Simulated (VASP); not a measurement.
Write the native input for VASP 6.6.1 that does the following.

| Quantity | Value |
| --- | --- |
| Task | single point |
| Functional | PBE |
| Potentials or basis | VASP PAW PBE potentials, release 64 (Rh_pv) |
| Cutoff | 520 eV |
| k mesh | 18 × 18 × 10 |
| Occupations | gaussian, width 0.15 eV |
| Spin | no spin polarisation |
| Dipole correction | no |
| Further INCAR settings | ALGO = Fast; EDIFF = 1e-07; NBANDS = 22 |

The structure of Rh lies in POSCAR:

```
Rh
1.0
    2.8066000000      0.0000000000      0.0000000000
   -1.4033000000      2.4305868982      0.0000000000
    0.0000000000      0.0000000000      4.4553000000
Rh
2
Direct
    0.6666666667      0.3333333333      0.7500000000
    0.3333333333      0.6666666667      0.2500000000
```

This isn't the form of Rh at room conditions, which is fcc.

The input as run:

INCAR

```
PREC = Accurate
ENCUT = 520
EDIFF = 1E-7
ISMEAR = 0
SIGMA = 0.15
LREAL = F
LASPH = T
NELM = 100
ALGO = Fast
ISIF = 2
LWAVE = F
LCHARG = F
GGA = PE
NBANDS = 22
```

KPOINTS

```
Automatic mesh
0
Gamma
  18 18 10
```

Potentials or basis: VASP PAW PBE potentials, release 64 (Rh_pv).

Run with:

```sh
$ cat potpaw_PBE.64/Rh_pv/POTCAR > POTCAR
$ mpirun -np 1 vasp_std > vasp.out
```

Results of the run:

```yaml
Pressure: -15.5 GPa
Band_gap_on_the_k_mesh: zero (bands 15 and 16 overlap by 2.05 eV)
```

Caveat: the cell stands under tension.

Run time: 63 s on 1 thread of Intel(R) Xeon(R) 6975P-C (Granite Rapids), with other jobs on the host, peak memory 0.23 GiB.
